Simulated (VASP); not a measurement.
# HfN (F222) in VASP: single point with PBE

Aim: the single point of HfN with PBE.

All numbers are computed with VASP 6.6.1; they aren't measurements. Logs are shortened: lines on timing, memory, paths and dates and some standing lists are left out, and cuts for length are marked.

## Step 1: The cell of the first run

The structure is orthorhombic, space group F222 (No. 22). Conventional cell: a = 4.547 Å, b = 4.915 Å, c = 5.284 Å, α = 90.00°, β = 90.00°, γ = 90.00°. Hf (site symmetry 222) has 4 N at 2.13 Å within 2.8 Å. N (site symmetry 222) has 4 Hf at 2.13 Å within 2.8 Å.

## Step 2: Single point, PBE (strain -0.0750 x Voigt [1, -1, 0, 0, 0, 0])

Contents of INCAR:

```
SYSTEM = HfN
PREC = Accurate ; ENCUT = 600
EDIFF = 1E-6 ; ISMEAR = 0
SIGMA = 0.15 ; LREAL = .FALSE.
LASPH = .TRUE. ; NELM = 120
ALGO = Normal ; ISIF = 2
LWAVE = .FALSE. ; LCHARG = .FALSE.
GGA = PE ; NBANDS = 14
GGA_COMPAT = .FALSE.
```

Contents of KPOINTS:

```
Automatic mesh
0
G
  22 22 22
  0 0 0
```

Contents of POSCAR:

```
HfN
1.0
    0.0000000000      2.6420564619      2.4577269413
    2.2733974207      0.0000000000      2.4577269413
    2.2733974207      2.6420564619      0.0000000000
Hf N
1 1
Direct
    0.0000000000      0.0000000000      0.0000000000
    0.7500000000      0.7500000000      0.7500000000
```

Potentials or basis: VASP PAW PBE potentials, release 64 (Hf_pv, N).

Command:

```console
cat potpaw_PBE.64/Hf_pv/POTCAR potpaw_PBE.64/N/POTCAR > POTCAR
mpirun -np 1 vasp_std > vasp.out
```

OUTCAR:

```text
SYSTEM = HfN
   PREC = Accurate
   ENCUT = 600
   EDIFF = 1E-6
   ISMEAR = 0
   LREAL = .FALSE.
   LASPH = .TRUE.
   NELM = 120
   ISIF = 2
   GGA = PE

 ion  position               nearest neighbor table
   1  0.000  0.000  0.000-   2 2.13   2 2.13   2 2.13   2 2.13
   2  0.750  0.750  0.750-   1 2.13   1 2.13   1 2.13   1 2.13

  LATTYP: Found a face centered orthorhombic cell.
 ALAT       =     4.5467948414
 B/A-ratio  =     1.0810810811
 C/A-ratio  =     1.1621621622

  Lattice vectors:

 A1 = (   0.0000000000,   2.6420564619,  -2.4577269413)
 A2 = (   2.2733974207,   2.6420564619,   0.0000000000)
 A3 = (   2.2733974207,   0.0000000000,  -2.4577269413)

Analysis of symmetry for initial positions (statically):
=====================================================================
 Subroutine PRICEL returns:
 Original cell was already a primitive cell.

 Routine SETGRP: Setting up the symmetry group for a
 face centered orthorhombic supercell.

 Subroutine GETGRP returns: Found  4 space group operations
 (whereof  4 operations were pure point group operations)
 out of a pool of  8 trial point group operations.

The static configuration has the point symmetry D_2 .

Analysis of symmetry for dynamics (positions and initial velocities):
=====================================================================
 Subroutine PRICEL returns:
 Original cell was already a primitive cell.

 Routine SETGRP: Setting up the symmetry group for a
 face centered orthorhombic supercell.

 Subroutine GETGRP returns: Found  4 space group operations
 (whereof  4 operations were pure point group operations)
 out of a pool of  8 trial point group operations.

The dynamic configuration has the point symmetry D_2 .

 Subroutine INISYM returns: Found  4 space group operations
 (whereof  4 operations are pure point group operations),
 and found     1 'primitive' translations

----------------------------------------------------------------------------------------

                                     Primitive cell

  volume of cell :      29.5244

  direct lattice vectors                    reciprocal lattice vectors
     0.000000000  2.642056462  2.457726941    -0.219935149  0.189246523  0.203440013
     2.273397421  0.000000000  2.457726941     0.219935149 -0.189246523  0.203440013
     2.273397421  2.642056462  0.000000000     0.219935149  0.189246523 -0.203440013

  length of vectors
     3.608446212  3.347948260  3.485512614     0.354363592  0.354363592  0.354363592

  position of ions in fractional coordinates (direct lattice)
     0.000000000  0.000000000  0.000000000
     0.750000000  0.750000000  0.750000000

  ion indices of the primitive-cell ions
   primitive index   ion index
                 1           1
                 2           2

----------------------------------------------------------------------------------------

 KPOINTS: Automatic mesh

Automatic generation of k-mesh.
 Grid dimensions read from file:
 generate k-points for:   22   22   22

 Generating k-lattice:

  Cartesian coordinates                     Fractional coordinates (reciprocal lattice)
    -0.009997052  0.008602115  0.009247273     0.045454545  0.000000000  0.000000000
     0.009997052 -0.008602115  0.009247273     0.000000000  0.045454545 -0.000000000
     0.009997052  0.008602115 -0.009247273    -0.000000000 -0.000000000  0.045454545

  Length of vectors
     0.016107436  0.016107436  0.016107436

  Shift w.r.t. Gamma in fractional coordinates (k-lattice)
     0.000000000  0.000000000  0.000000000

 Subroutine IBZKPT returns following result:
 ===========================================

 Found   1530 irreducible k-points:

 Following reciprocal coordinates:
            Coordinates               Weight
  0.000000  0.000000  0.000000      1.000000
  0.045455 -0.000000  0.000000      8.000000
  0.090909 -0.000000  0.000000      8.000000
  0.136364 -0.000000  0.000000      8.000000
  0.181818  0.000000 -0.000000      8.000000
  0.227273  0.000000  0.000000      8.000000
[... 16 lines left out ...]
  0.500000  0.045455  0.000000      8.000000
 -0.454545  0.045455 -0.000000      8.000000
 [... further k-points ...]
   k-points           NKPTS =   1530   k-points in BZ     NKDIM =   1530   number of bands    NBANDS=     14
   number of dos      NEDOS =    301   number of ions     NIONS =      2
   total plane-waves  NPLWV =  23520
   dimension x,y,z NGX =    30 NGY =   28 NGZ =   28
   dimension x,y,z NGXF=    60 NGYF=   56 NGZF=   56
   ions per type =               1   1
   NGX,Y,Z   is equivalent  to a cutoff of  13.82, 13.90, 13.35 a.u.
   NGXF,Y,Z  is equivalent  to a cutoff of  27.64, 27.81, 26.71 a.u.
 SYSTEM =  HfN
   PREC   = accura    normal or accurate (medium, high low for compatibility)
   ISTART =      0    job   : 0-new  1-cont  2-samecut
   ICHARG =      2    charge: 1-file 2-atom 10-const
   ISPIN  =      1    spin polarized calculation?
   LNONCOLLINEAR =      F non collinear calculations
   LSORBIT =      F    spin-orbit coupling
   LASPH  =      T    aspherical Exc in radial PAW
   ENCUT  =  600.0 eV  44.10 Ry    6.64 a.u.   7.21  6.69  6.96*2*pi/ulx,y,z
   NELM   =    120;   NELMIN=  2; NELMDL= -5     # of ELM steps
   EDIFF  = 0.1E-05   stopping-criterion for ELM
   LREAL  =      F    real-space projection
   EDIFFG = 0.1E-04   stopping-criterion for IOM
   NSW    =      0    number of steps for IOM
   IBRION =     -1    ionic relax: 0-MD 1-quasi-New 2-CG
   NFREE  =      0    steps in history (QN), initial steepest desc. (CG)
   ISIF   =      2    stress and relaxation
   ISYM   =      2    0-nonsym 1-usesym 2-fastsym
   POTIM  = 0.5000    time-step for ionic-motion
   TEBEG  =    0.0;   TEEND  =   0.0 temperature during run
   PSTRESS=    0.0 pullay stress
   NELECT =      15.0000    total number of electrons
   NUPDOWN=      -1.0000    fix difference up-down
   EMIN   =  10.00;   EMAX   =-10.00  energy-range for DOS
   EFERMI =   0.00;   METHOD = LEGACY
   ISMEAR =     0;   SIGMA  =   0.15  broadening in eV -4-tet -1-fermi 0-gaus
   EFERMI_NEDOS =   21; number of points for ismear=-14 and -15
   IALGO  =     38    algorithm
   IMIX   =      4    mixing-type and parameters
     AMIX     =   0.40;   BMIX     =  1.00
     AMIX_MAG =   1.60;   BMIX_MAG =  1.00
  volume/ion in A,a.u.               =      14.76        99.62
  Fermi-wavevector in a.u.,A,eV,Ry     =   1.306306  2.468560 23.217459  1.706435
  Thomas-Fermi vector in A             =   2.437117
   LORBIT       =      0    0 simple, 1 ext, 2 COOP (PROOUT), +10 PAW based schemes
   GGA     = PE    functional components
   LHFCALC =     F    Hartree Fock is set to
   AEXX    =    0.0000 exact exchange contribution
   IVDW    =     0    specifies the selected vdW correction
   LEPSILON=     F    determine dielectric tensor
   LRPA    =     F    only Hartree local field effects (RPA)
 non-spin polarized calculation
 Gauss-broadening in eV      SIGMA  =   0.15
  energy-cutoff  :      600.00
  volume of cell :       29.52
 maximum number of plane-waves:      1004
 NGX is ok and might be reduce to    30

 number of electron      15.0000000 magnetization

 Free energy of the ion-electron system (eV)
  ---------------------------------------------------
  ext. energy  EPLUGINS =         0.00000000
  ---------------------------------------------------
  free energy    TOTEN  =       -21.07452978 eV

  energy without entropy =      -21.06634357  energy(sigma->0) =      -21.07043668

 E-fermi :   5.8481     XC(G=0): -11.2417

 val. band max:        5.8462753549   @ k =   0.2273   0.0455   0.1818
 cond. band min:       5.8496195591   @ k =  -0.1818   0.2273   0.2727
 fundamental gap:      0.0033442042
 Fermi energy:         5.8480871685

 k-point     1 :       0.0000    0.0000    0.0000
  band No.  band energies     occupation
      1     -25.3591      2.00000
      2     -25.3306      2.00000
      3     -25.3280      2.00000
      4     -10.3504      2.00000
      5       0.2400      2.00000
      6       0.4964      2.00000
      7       0.6528      2.00000
      8       4.9678      2.00000
      9       7.2833      0.00000
     10       8.7895      0.00000
     11      11.0851      0.00000
     12      12.3114      0.00000
     13      13.3904      0.00000
     14      18.0750      0.00000

 k-point     2 :       0.0455   -0.0000    0.0000
  band No.  band energies     occupation
      1     -25.3644      2.00000
      2     -25.3351      2.00000
      3     -25.3308      2.00000
      4     -10.3253      2.00000
      5       0.2302      2.00000
      6       0.4840      2.00000
      7       0.6474      2.00000
      8       5.0813      2.00000
      9       7.2692      0.00000
     10       8.7366      0.00000
     11      11.1240      0.00000
     12      12.3300      0.00000
     13      13.3728      0.00000
     14      18.0726      0.00000

 k-point     3 :       0.0909   -0.0000    0.0000
  band No.  band energies     occupation
      1     -25.3868      2.00000
      2     -25.3438      2.00000
      3     -25.3363      2.00000
      4     -10.2524      2.00000
      5       0.1691      2.00000
      6       0.4587      2.00000
      7       0.6723      2.00000
      8       5.3892      1.99998
      9       7.2422      0.00000
     10       8.5998      0.00000
     11      11.2077      0.00000
     12      12.3671      0.00000
     13      13.3380      0.00000
     14      17.8721      0.00000
[... 324 lines left out ...]
 k-point    23 :       0.5000    0.0455    0.0000
  band No.  band energies     occupation
      1     -25.8110      2.00000
      2     -25.4251      2.00000
      3     -25.3793      2.00000
      4      -9.2475      2.00000
      5       0.0674      2.00000
      6       0.6567      2.00000
      7       1.3184      2.00000
      8       7.1206      0.00000
      9       8.2987      0.00000
     10       8.8210      0.00000
     11       9.7960      0.00000
     12      11.2329      0.00000
     13      11.5873      0.00000
     14      15.1411      0.00000

 k-point    24 :      -0.4545    0.0455   -0.0000
  band No.  band energies     occupation
      1     -25.8072      2.00000
      2     -25.4255      2.00000
      3     -25.3786      2.00000
      4      -9.2537      2.00000
      5       0.0592      2.00000
      6       0.6529      2.00000
      7       1.3133      2.00000
      8       7.1520      0.00000
      9       8.3909      0.00000
     10       8.6349      0.00000
     11       9.8719      0.00000
     12      11.1673      0.00000
     13      11.7027      0.00000
     14      15.0919      0.00000

 [... further k-points ...]

------------------------ aborting loop because EDIFF is reached ----------------------------------------

  FORCE on cell =-STRESS in cart. coord.  units (eV):
  Direction    XX          YY          ZZ          XY          YZ          ZX
  --------------------------------------------------------------------------------------
  -------------------------------------------------------------------------------------
  Total        1.5728778     -2.3098249      0.1986065      0.0000000      0.0000000      0.0000000
  in kB       85.3541187   -125.3454468     10.7776214      0.0000000      0.0000000      0.0000000
  external PRESSURE =      -9.7379022 kB  Pullay stress =       0.0000000 kB

 VOLUME and BASIS-vectors are now :
 -----------------------------------------------------------------------------
  energy-cutoff  :      600.00
  volume of cell :       29.52
      direct lattice vectors                 reciprocal lattice vectors
     0.000000000  2.642056462  2.457726941    -0.219935149  0.189246523  0.203440013
     2.273397421  0.000000000  2.457726941     0.219935149 -0.189246523  0.203440013
     2.273397421  2.642056462  0.000000000     0.219935149  0.189246523 -0.203440013

 POSITION                                       TOTAL-FORCE (eV/Angst)
 -----------------------------------------------------------------------------------
      0.00000      0.00000      0.00000        -0.000000     -0.000000     -0.000000
      3.41010      3.96308      3.68659         0.000000      0.000000      0.000000
 -----------------------------------------------------------------------------------
    total drift:                               -0.000002     -0.000001     -0.000001

  FREE ENERGIE OF THE ION-ELECTRON SYSTEM (eV)
  ---------------------------------------------------
  free  energy   TOTEN  =       -21.0745297793 eV

  energy  without entropy=      -21.0663435734  energy(sigma->0) =      -21.07043668
```

Wall time 5.8 min (1 thread of Oxide Virtual Turin-like, shared host); peak memory 0.81 GiB.

What came out:

```yaml
Free_energy: -21.0745 eV
Pressure: -1.0 GPa
Band_gap_on_the_k_mesh: zero (an odd number of electrons rules out a gap without spin polarisation)
```

Levels at points of the mesh, in eV from the Fermi level:
| k point | band 5 | band 6 | band 7 | band 8 | band 9 | band 10 | band 11 | band 12 |
| --- | --- | --- | --- | --- | --- | --- | --- | --- |
| (0.00, 0.00, 0.00) | -5.61 | -5.35 | -5.20 | -0.88 | 1.44 | 2.94 | 5.24 | 6.46 |
| (0.50, 0.00, 0.00) | -5.79 | -5.20 | -4.53 | 1.35 | 2.60 | 2.96 | 3.83 | 5.25 |
| (0.50, 0.50, 0.00) | -6.94 | -3.96 | -3.47 | -1.14 | 1.49 | 4.55 | 4.57 | 4.85 |
| (0.50, 0.00, 0.50) | -7.10 | -3.54 | -3.30 | -1.58 | 1.74 | 4.16 | 4.50 | 4.55 |
| (0.00, 0.50, 0.50) | -6.74 | -3.97 | -3.75 | -0.64 | 1.97 | 4.23 | 4.42 | 4.77 |

Caveat: the cell differs from its parent crystal (strain -0.0750 x Voigt [1, -1, 0, 0, 0, 0]); the stress differs along the axes, from -13 to 9 GPa; spin-orbit coupling is left out, which moves the levels of the heavy elements; an odd number of electrons without spin polarisation forces a metal; a magnetic or distorted state may lie lower.
